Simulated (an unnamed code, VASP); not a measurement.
**Rb in VASP and in the unnamed code**

```xyz
2
Lattice="5.0968 0.0000 0.0000 -2.5484 4.4139 0.0000 0.0000 0.0000 8.3481" Properties=species:S:1:pos:R:3 pbc="T T T"
Rb    0.0000    2.9426    2.0870
Rb    2.5484    1.4713    6.2611
```

Alike in both runs: functional r2SCAN; k mesh 12 × 12 × 6; occupations gaussian, width 0.1 eV; no spin polarisation.

The unnamed code relaxed the structure, and its values are those at the end. VASP's run is a single point on that final structure, the one shown.

|  | VASP | unnamed code |
| --- | --- | --- |
| version | VASP 6.6.1 | unnamed code |
| potentials or method | VASP PAW PBE potentials, release 64 (Rb_sv) | scalar-relativistic, plane waves, PAW |
| plane-wave cutoff (eV) | 520 | 500 |
| valence electrons in the cell | 18 | 18 |

The unnamed code gave:

```
gap on the k mesh at the Fermi level (eV) : none
pressure (GPa)                            : 0.0
```

Question: Estimate VASP's values.

Answer: gap on the k mesh at the Fermi level (eV): none; pressure (GPa): 0.1.

VASP's potentials were made for PBE, not for r2SCAN. A gap of «none» marks a metal or a gap that the smearing closes.

Cost of the runs:

- unnamed code: 55 s of wall time on 1 thread of an Arm Neoverse V1, started by `dft run input.yaml --threads 1 --pin off --max-ram 2560MiB --backend cpu --events-out ev --progress --plain --runs-dir out`.

Each run was timed once on a host shared with other jobs, which can slow it. The unnamed code's time covers its whole relaxation, of 2 steps. The unnamed code was a development build. These times show the scale of the cost.
